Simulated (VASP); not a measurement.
# CrPdN2 (P-4m2) in VASP: single point with PBE

Aim: the single point of CrPdN2 with PBE.

All numbers are computed with VASP 6.6.1; they aren't measurements. Logs are shortened: lines on timing, memory, paths and dates and some standing lists are left out, and cuts for length are marked.

## 1. The cell of the first run

Symmetry: P-4m2, No. 115, tetragonal system. The conventional cell has a = 3.138 Å, b = 3.138 Å, c = 4.715 Å, α = 90.00°, β = 90.00°, γ = 90.00°. Within 2.4 Å of Cr (site symmetry -4m2) lie 4 N at 1.83 Å. Within 2.8 Å of Pd (site symmetry -4m2) lie 4 N at 2.12 Å. Within 2.4 Å of N (site symmetry 2mm) lie 2 Cr at 1.83 Å and 2 Pd at 2.12 Å.

The cell was generated, and may not be a known phase.

## 2. Single point, PBE, collinear spin, ferromagnetic start

The input, INCAR:

```
SYSTEM = CrPdN2
  PREC = Accurate
  ENCUT = 600
  EDIFF = 1E-6
  ISMEAR = 0
  SIGMA = 0.15
  LREAL = .False.
  LASPH = .True.
  NELM = 200
  ALGO = Normal
  ISIF = 2
  LWAVE = .False.
  LCHARG = .False.
  ISPIN = 2
  MAGMOM = 3 0 0 0
  LORBIT = 11
  LMAXMIX = 4
  GGA = PE
  NBANDS = 28
  GGA_COMPAT = .False.
```

The input, KPOINTS:

```
regular mesh
0
Gamma
  4 4 3
  0 0 0
```

The input, POSCAR:

```
CrPdN2
1.0
    3.1384127818      0.0000000000      0.0000000000
    0.0000000000      3.1384127818      0.0000000000
    0.0000000000      0.0000000000      4.7151637728
Cr Pd N
1 1 2
Direct
    0.5000000000      0.5000000000      0.0000000000
    0.0000000000      0.0000000000      0.5000000000
    0.5000000000      0.0000000000      0.1978006722
    0.0000000000      0.5000000000      0.8021993278
```

Potentials or basis: VASP PAW PBE potentials, release 64 (Cr_pv, Pd, N).

Started as:

```sh
> cat potpaw_PBE.64/Cr_pv/POTCAR potpaw_PBE.64/Pd/POTCAR potpaw_PBE.64/N/POTCAR > POTCAR
> mpirun -np 1 vasp_std > vasp.out
```

OUTCAR:

```text
SYSTEM = CrPdN2
   PREC = Accurate
   ENCUT = 600
   EDIFF = 1E-6
   ISMEAR = 0
   LREAL = .False.
   LASPH = .True.
   NELM = 200
   ISIF = 2
   ISPIN = 2
   LORBIT = 11
   GGA = PE

 ion  position               nearest neighbor table
   1  0.500  0.500  0.000-   3 1.83   4 1.83   3 1.83   4 1.83   2 3.24   2 3.24   2 3.24   2 3.24
                             2 3.24   2 3.24   2 3.24   2 3.24
   2  0.000  0.000  0.500-   3 2.12   4 2.12   4 2.12   3 2.12   1 3.24   1 3.24   1 3.24   1 3.24
                             1 3.24   1 3.24   1 3.24   1 3.24
   3  0.500  0.000  0.198-   1 1.83   1 1.83   2 2.12   2 2.12
   4  0.000  0.500  0.802-   1 1.83   1 1.83   2 2.12   2 2.12

  LATTYP: Found a simple tetragonal cell.
 ALAT       =     3.1384127818
 C/A-ratio  =     1.5024039540

  Lattice vectors:

 A1 = (   3.1384127818,   0.0000000000,   0.0000000000)
 A2 = (   0.0000000000,   3.1384127818,   0.0000000000)
 A3 = (   0.0000000000,   0.0000000000,   4.7151637728)

Analysis of symmetry for initial positions (statically):
=====================================================================
 Subroutine PRICEL returns:
 Original cell was already a primitive cell.

 Routine SETGRP: Setting up the symmetry group for a
 simple tetragonal supercell.

 Subroutine GETGRP returns: Found  8 space group operations
 (whereof  8 operations were pure point group operations)
 out of a pool of 16 trial point group operations.

The static configuration has the point symmetry D_2d.

Analysis of symmetry for dynamics (positions and initial velocities):
=====================================================================
 Subroutine PRICEL returns:
 Original cell was already a primitive cell.

 Routine SETGRP: Setting up the symmetry group for a
 simple tetragonal supercell.

 Subroutine GETGRP returns: Found  8 space group operations
 (whereof  8 operations were pure point group operations)
 out of a pool of 16 trial point group operations.

The dynamic configuration has the point symmetry D_2d.

Analysis of structural, dynamic, and magnetic symmetry:
=====================================================================
 Subroutine PRICEL returns:
 Original cell was already a primitive cell.

 Routine SETGRP: Setting up the symmetry group for a
 simple tetragonal supercell.

 Subroutine GETGRP returns: Found  8 space group operations
 (whereof  8 operations were pure point group operations)
 out of a pool of 16 trial point group operations.

The overall configuration has the point symmetry D_2d.

[... 118 lines left out ...]
   LEPSILON=     F    determine dielectric tensor
   LRPA    =     F    only Hartree local field effects (RPA)
 spin polarized calculation
 Gauss-broadening in eV      SIGMA  =   0.15
  energy-cutoff  :      600.00
  volume of cell :       46.44
 maximum number of plane-waves:      1564
 NGX is ok and might be reduce to    28

 number of electron      31.9999995 magnetization       0.0002405

 number of electron      31.9999995 magnetization      -0.0001586

 Free energy of the ion-electron system (eV)
  ---------------------------------------------------
  ext. energy  EPLUGINS =         0.00000000
  ---------------------------------------------------
  free energy    TOTEN  =       -31.25369689 eV

  energy without entropy =      -31.19789774  energy(sigma->0) =      -31.22579732

 E-fermi :   7.5684     XC(G=0): -11.9751

 val. band max:        7.4990450504   @ k =   0.2500   0.2500   0.0000
 cond. band min:       7.5946680905   @ k =   0.5000   0.5000   0.0000
 fundamental gap:      0.0956230402
 Fermi energy:         7.5684475759

 spin component 1

 k-point     1 :       0.0000    0.0000    0.0000
  band No.  band energies     occupation
      1     -36.1217      1.00000
      2     -36.0883      1.00000
      3     -36.0883      1.00000
      4      -8.5345      1.00000
      5      -7.0275      1.00000
      6       0.8679      1.00000
[... 361 lines left out ...]
     27      20.8181      0.00000
     28      20.9733      0.00000
 Fermi energy:         7.5684475759

 spin component 2

 k-point     1 :       0.0000    0.0000    0.0000
  band No.  band energies     occupation
      1     -36.1221      1.00000
      2     -36.0887      1.00000
      3     -36.0887      1.00000
      4      -8.5345      1.00000
      5      -7.0275      1.00000
      6       0.8678      1.00000
[... 361 lines left out ...]
     27      20.8182      0.00000
     28      20.9733      0.00000

------------------------ aborting loop because EDIFF is reached ----------------------------------------

  FORCE on cell =-STRESS in cart. coord.  units (eV):
  Direction    XX          YY          ZZ          XY          YZ          ZX
  --------------------------------------------------------------------------------------
  -------------------------------------------------------------------------------------
  Total       -0.2136022     -0.2136022     -0.5059546      0.0000000      0.0000000     -0.0000000
  in kB       -7.3688430     -7.3688430    -17.4544111      0.0000000      0.0000000     -0.0000000
  external PRESSURE =     -10.7306990 kB  Pullay stress =       0.0000000 kB

 VOLUME and BASIS-vectors are now :
 -----------------------------------------------------------------------------
  energy-cutoff  :      600.00
  volume of cell :       46.44
      direct lattice vectors                 reciprocal lattice vectors
     3.138412782  0.000000000  0.000000000     0.318632401  0.000000000  0.000000000
     0.000000000  3.138412782  0.000000000     0.000000000  0.318632401  0.000000000
     0.000000000  0.000000000  4.715163773     0.000000000  0.000000000  0.212081711

 POSITION                                       TOTAL-FORCE (eV/Angst)
 -----------------------------------------------------------------------------------
      1.56921      1.56921      0.00000        -0.000000      0.000000      0.000000
      0.00000      0.00000      2.35758         0.000000     -0.000000      0.000000
      1.56921      0.00000      0.93266        -0.000000     -0.000000     -0.371712
      0.00000      1.56921      3.78250        -0.000000     -0.000000      0.371712
 -----------------------------------------------------------------------------------
    total drift:                                0.000000      0.000000      0.000000

  FREE ENERGIE OF THE ION-ELECTRON SYSTEM (eV)
  ---------------------------------------------------
  free  energy   TOTEN  =       -31.2536968918 eV

  energy  without entropy=      -31.1978977405  energy(sigma->0) =      -31.22579732

 total charge

# of ion       s       p       d       tot
------------------------------------------
    1        0.425   6.444   4.401  11.270
    2        0.412   0.536   8.488   9.436
    3        1.272   2.395   0.000   3.666
    4        1.272   2.395   0.000   3.666
--------------------------------------------------
tot          3.380  11.770  12.889  28.038

 magnetization (x)

# of ion       s       p       d       tot
------------------------------------------
    1       -0.000   0.000  -0.001  -0.001
    2       -0.000   0.000   0.000   0.000
    3        0.000   0.000   0.000   0.000
    4        0.000   0.000   0.000   0.000
--------------------------------------------------
tot         -0.000   0.000  -0.000  -0.000
```

OSZICAR:

```text
N       E                     dE             d eps       ncg     rms          rms(c)
DAV:   1     0.314126806846E+03    0.31413E+03   -0.18142E+04  1344   0.133E+03
[... 28 lines left out ...]
DAV:  30    -0.312547707766E+02    0.58734E-02   -0.78849E-03  1448   0.667E-01    0.337E+00
DAV:  31    -0.312541392718E+02    0.63150E-03   -0.13062E-03  1464   0.312E-01    0.179E+00
DAV:  32    -0.312537468016E+02    0.39247E-03   -0.57084E-04  1456   0.196E-01    0.811E-01
DAV:  33    -0.312537063709E+02    0.40431E-04   -0.10024E-04  1472   0.110E-01    0.236E-01
DAV:  34    -0.312537001267E+02    0.62442E-05   -0.19053E-05  1436   0.396E-02    0.114E-01
DAV:  35    -0.312536977978E+02    0.23289E-05   -0.10734E-06   968   0.106E-02    0.475E-02
DAV:  36    -0.312536968918E+02    0.90598E-06   -0.10248E-06   828   0.766E-03
   1 F= -.31253697E+02 E0= -.31225797E+02  d E =-.557992E-01  mag=    -0.0002
```

It took 2.3 min on 1 thread of Intel Xeon (Emerald Rapids), shared host; peak memory 0.22 GiB.

What came out:

- Free energy: -31.2537 eV
- Pressure: -1.1 GPa
- Largest force: 0.372 eV/Å
- Band gap on the k mesh: zero (filled and empty bands overlap)
- Net moment: 0.00 μB per cell
- Valence electrons inside the program's atomic spheres: Cr 11.27; Pd 9.44; N 3.67

Forces in eV/Å, atoms in the order of the input:
```
Cr   0.000  0.000  0.000
Pd   0.000  0.000  0.000
N    0.000  0.000 -0.372
N    0.000  0.000  0.372
```

Caveat: the k points lie up to 0.50 Å⁻¹ apart, too coarse for converged energies and pressures of a metal; an empty level that is flat over the whole mesh can mark a ghost state of the potentials, or a narrow d or f band; the moments typed at the start vanished in this run.

The gap in the log of VASP goes by the Fermi energy; the results here count the filled bands.